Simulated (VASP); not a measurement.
# PtSe2 in VASP: single point with PBE+D3(BJ)

Aim: the single point of PtSe2 with PBE+D3(BJ).

All numbers are computed with VASP 6.6.1; they aren't measurements. Logs are shortened: lines on timing, memory, paths and dates and some standing lists are left out, and cuts for length are marked.

## 1. The cell of the first run

The cell holds a slab with vacuum, 3 atoms: a = 3.707 Å, b = 3.707 Å, c = 23.700 Å, α = 90.00°, β = 90.00°, γ = 120.00°.

## 2. Single point, PBE+D3(BJ)

INCAR

```
PREC     = Accurate       # precision mode
ENCUT    = 400            # plane-wave cutoff, eV
EDIFF    = 1E-6           # SCF threshold, eV
ISMEAR   = 0              # smearing method
SIGMA    = 0.04           # smearing width, eV
LREAL    = F              # projectors in reciprocal space
LASPH    = T              # aspherical terms in the spheres
NELM     = 120            # most SCF steps
ALGO     = Normal         # electronic algorithm
ISIF     = 2              # what is computed and relaxed
LWAVE    = F              # write WAVECAR
LCHARG   = T              # write CHGCAR
LDIPOL   = T            
IDIPOL   = 3            
DIPOL    = 0.5 0.5 0.623
GGA      = PE             # functional
IVDW     = 12             # dispersion correction
LELF     = T              # ELF
LVHAR    = T            
LVACPOTAV= T            
NBANDS   = 18             # bands
GGA_COMPAT= F            
NELMDL   = -8
```

KPOINTS

```
Automatic mesh
0
Gamma
  12 12 1
```

POSCAR

```
PtSe2
1.0
    3.7069205750      0.0000000000      0.0000000000
   -1.8534602875      3.2102873878      0.0000000000
    0.0000000000      0.0000000000     23.7000000000
Se Pt
2 1
Direct
    0.0000000000      0.0000000000      0.5669548531
    0.3333333333      0.6666666667      0.6784571366
    0.6666666667      0.3333333333      0.6225667952
```

Potentials or basis: VASP PAW PBE potentials, release 64 (Se, Pt).

Started as:

```sh
$ cat potpaw_PBE.64/Se/POTCAR potpaw_PBE.64/Pt/POTCAR > POTCAR
$ mpirun -np 1 vasp_std > vasp.out
```

OUTCAR:

```text
PREC = Accurate
   ENCUT = 400
   EDIFF = 1E-6
   ISMEAR = 0
   LREAL = F
   LASPH = T
   NELM = 120
   ISIF = 2
   GGA = PE
   IVDW = 12
   NELMDL = -8
 IVDW          = 12

 ion  position               nearest neighbor table
   1  0.000  0.000  0.567-   3 2.51   3 2.51   3 2.51
   2  0.333  0.667  0.678-   3 2.52   3 2.52   3 2.52
   3  0.667  0.333  0.623-   1 2.51   1 2.51   1 2.51   2 2.52   2 2.52   2 2.52

  LATTYP: Found a hexagonal cell.
 ALAT       =     3.7069205750
 C/A-ratio  =     6.3934469381

  Lattice vectors:

 A1 = (   3.7069205750,   0.0000000000,   0.0000000000)
 A2 = (  -1.8534602875,   3.2102873878,   0.0000000000)
 A3 = (   0.0000000000,   0.0000000000,  23.7000000000)

Analysis of symmetry for initial positions (statically):
=====================================================================
 Subroutine PRICEL returns:
 Original cell was already a primitive cell.

 Routine SETGRP: Setting up the symmetry group for a
 hexagonal supercell.

 Subroutine GETGRP returns: Found  6 space group operations
 (whereof  6 operations were pure point group operations)
 out of a pool of 24 trial point group operations.

The static configuration has the point symmetry C_3v.

Analysis of symmetry for dynamics (positions and initial velocities):
=====================================================================
 Subroutine PRICEL returns:
 Original cell was already a primitive cell.

 Routine SETGRP: Setting up the symmetry group for a
 hexagonal supercell.

 Subroutine GETGRP returns: Found  6 space group operations
 (whereof  6 operations were pure point group operations)
 out of a pool of 24 trial point group operations.

The dynamic configuration has the point symmetry C_3v.

 Subroutine INISYM returns: Found  6 space group operations
 (whereof  6 operations are pure point group operations),
 and found     1 'primitive' translations

----------------------------------------------------------------------------------------

                                     Primitive cell

  volume of cell :     282.0366

  direct lattice vectors                    reciprocal lattice vectors
     3.706920575  0.000000000  0.000000000     0.269765694  0.155749296  0.000000000
    -1.853460287  3.210287388  0.000000000     0.000000000  0.311498592  0.000000000
     0.000000000  0.000000000 23.700000000     0.000000000  0.000000000  0.042194093

  length of vectors
[... 81 lines left out ...]
   NSW    =      0    number of steps for IOM
   IBRION =     -1    ionic relax: 0-MD 1-quasi-New 2-CG
   NFREE  =      0    steps in history (QN), initial steepest desc. (CG)
   ISIF   =      2    stress and relaxation
   ISYM   =      2    0-nonsym 1-usesym 2-fastsym
   POTIM  = 0.5000    time-step for ionic-motion
   TEBEG  =    0.0;   TEEND  =   0.0 temperature during run
   PSTRESS=    0.0 pullay stress
   NELECT =      22.0000    total number of electrons
   NUPDOWN=      -1.0000    fix difference up-down
   EMIN   =  10.00;   EMAX   =-10.00  energy-range for DOS
   EFERMI =   0.00;   METHOD = LEGACY
   ISMEAR =     0;   SIGMA  =   0.04  broadening in eV -4-tet -1-fermi 0-gaus
   EFERMI_NEDOS =   21; number of points for ismear=-14 and -15
   IALGO  =     38    algorithm
   IMIX   =      4    mixing-type and parameters
     AMIX     =   0.40;   BMIX     =  1.00
     AMIX_MAG =   1.60;   BMIX_MAG =  1.00
  volume/ion in A,a.u.               =      94.01       634.43
  Fermi-wavevector in a.u.,A,eV,Ry     =   0.699488  1.321841  6.657114  0.489284
  Thomas-Fermi vector in A             =   1.783381
   LORBIT       =      0    0 simple, 1 ext, 2 COOP (PROOUT), +10 PAW based schemes
   GGA     = PE    functional components
   LHFCALC =     F    Hartree Fock is set to
   AEXX    =    0.0000 exact exchange contribution
   IVDW    =    12    specifies the selected vdW correction
   LEPSILON=     F    determine dielectric tensor
   LRPA    =     F    only Hartree local field effects (RPA)
 non-spin polarized calculation
 Gauss-broadening in eV      SIGMA  =   0.04
  energy-cutoff  :      400.00
  volume of cell :      282.04
 maximum number of plane-waves:      5182
   NGX = 13   NGY = 13   NGZ = 77

 dipolmoment           0.000000      0.000000      0.000098 electrons x Angstroem

 number of electron      21.9999997 magnetization

 dipolmoment           0.000000      0.000000     -0.000021 electrons x Angstroem

 Free energy of the ion-electron system (eV)
  ---------------------------------------------------
  ext. energy  EPLUGINS =         0.00000000
  ---------------------------------------------------
  free energy    TOTEN  =       -14.28644408 eV

  energy without entropy =      -14.28644408  energy(sigma->0) =      -14.28644408

 E-fermi :  -3.0313     XC(G=0):  -2.8613

 val. band max:       -3.2620912961   @ k =   0.0833   0.0000   0.0000
 cond. band min:      -1.8863774908   @ k =   0.2500   0.0000   0.0000
 fundamental gap:      1.3757138053
 Fermi energy:        -3.0312945908

 k-point     1 :       0.0000    0.0000    0.0000
  band No.  band energies     occupation
      1     -17.3207      2.00000
      2     -15.5412      2.00000
      3      -8.4182      2.00000
      4      -8.3735      2.00000
      5      -8.3735      2.00000
      6      -6.1500      2.00000
[... 376 lines left out ...]
      5      -8.1776      2.00000
      6      -6.7464      2.00000
[... 10 lines left out ...]
     17       5.5153      0.00000
     18       5.7438      0.00000

------------------------ aborting loop because EDIFF is reached ----------------------------------------

 Edisp (eV)   -0.89673

 E8    (eV) :    -0.4118

  FORCE on cell =-STRESS in cart. coord.  units (eV):
  Direction    XX          YY          ZZ          XY          YZ          ZX
  --------------------------------------------------------------------------------------
  -------------------------------------------------------------------------------------
  Total       0.04695     0.04695     0.07154    -0.00000     0.00000     0.00000
  in kB       0.26668     0.26668     0.40642    -0.00000     0.00000     0.00000
  external pressure =        0.31 kB  Pullay stress =        0.00 kB

 VOLUME and BASIS-vectors are now :
 -----------------------------------------------------------------------------
  energy-cutoff  :      400.00
  volume of cell :      282.04
      direct lattice vectors                 reciprocal lattice vectors
     3.706920575  0.000000000  0.000000000     0.269765694  0.155749296  0.000000000
    -1.853460287  3.210287388  0.000000000     0.000000000  0.311498592  0.000000000
     0.000000000  0.000000000 23.700000000     0.000000000  0.000000000  0.042194093

 POSITION                                       TOTAL-FORCE (eV/Angst)
 -----------------------------------------------------------------------------------
      0.00000      0.00000     13.43683        -0.000000      0.000000     -0.065485
     -0.00000      2.14019     16.07943         0.000000      0.000000      0.011435
      1.85346      1.07010     14.75483         0.000000     -0.000000      0.054050
 -----------------------------------------------------------------------------------
    total drift:                                0.000000     -0.000000     -0.000796

  FREE ENERGIE OF THE ION-ELECTRON SYSTEM (eV)
  ---------------------------------------------------
  free  energy   TOTEN  =       -15.1831715435 eV

  energy  without entropy=      -15.1831715435  energy(sigma->0) =      -15.18317154

 vacuum level on the upper side and lower side of the slab         2.394         2.395
```

OSZICAR:

```text
N       E                     dE             d eps       ncg     rms          rms(c)
DAV:   1     0.151720204821E+03    0.15172E+03   -0.63293E+03   684   0.719E+02
DAV:   2     0.622168240986E-01   -0.15166E+03   -0.14346E+03  1052   0.152E+02
DAV:   3    -0.149104551331E+02   -0.14973E+02   -0.14881E+02   856   0.587E+01
[... 19 lines left out ...]
DAV:  23    -0.142864338804E+02   -0.38345E-05   -0.43870E-07   740   0.358E-03    0.552E-03
DAV:  24    -0.142864377870E+02   -0.39065E-05   -0.51030E-07   702   0.323E-03    0.124E-03
DAV:  25    -0.142864409219E+02   -0.31350E-05   -0.47380E-08   694   0.110E-03    0.130E-03
DAV:  26    -0.142864432190E+02   -0.22970E-05   -0.95032E-08   688   0.130E-03    0.539E-04
DAV:  27    -0.142864440833E+02   -0.86440E-06   -0.13517E-08   684   0.502E-04
   1 F= -.15183172E+02 E0= -.15183172E+02  d E =-.366871E-17
```

Wall time 2.1 min (1 thread of Intel Xeon (Emerald Rapids), shared host); peak memory 0.3 GiB.

What came out:

```
Free energy                : -15.1832 eV
Largest force              : 0.065 eV/Å
Band gap on the k mesh     : 1.38 eV (least direct gap 1.66 eV)
Dispersion energy per atom : -0.299 eV
```

Forces in eV/Å, atoms in the order of the input:
```
Se   0.000  0.000 -0.065
Se   0.000  0.000  0.011
Pt   0.000  0.000  0.054
```

Levels at points of the mesh, in eV from the valence-band top:
| k point | band 7 | band 8 | band 9 | band 10 | band 11 | band 12 | band 13 | band 14 | band 15 | band 16 |
| --- | --- | --- | --- | --- | --- | --- | --- | --- | --- | --- |
| (0.00, 0.00, 0.00) | -2.89 | -1.30 | -0.67 | 0.00 | 0.00 | 2.97 | 2.97 | 4.51 | 5.21 | 5.59 |
| (0.50, 0.00, 0.00) | -2.34 | -2.32 | -1.97 | -1.81 | -1.47 | 2.41 | 2.70 | 4.67 | 6.16 | 7.60 |

Caveat: spin-orbit coupling is left out, which moves the levels of the heavy elements.
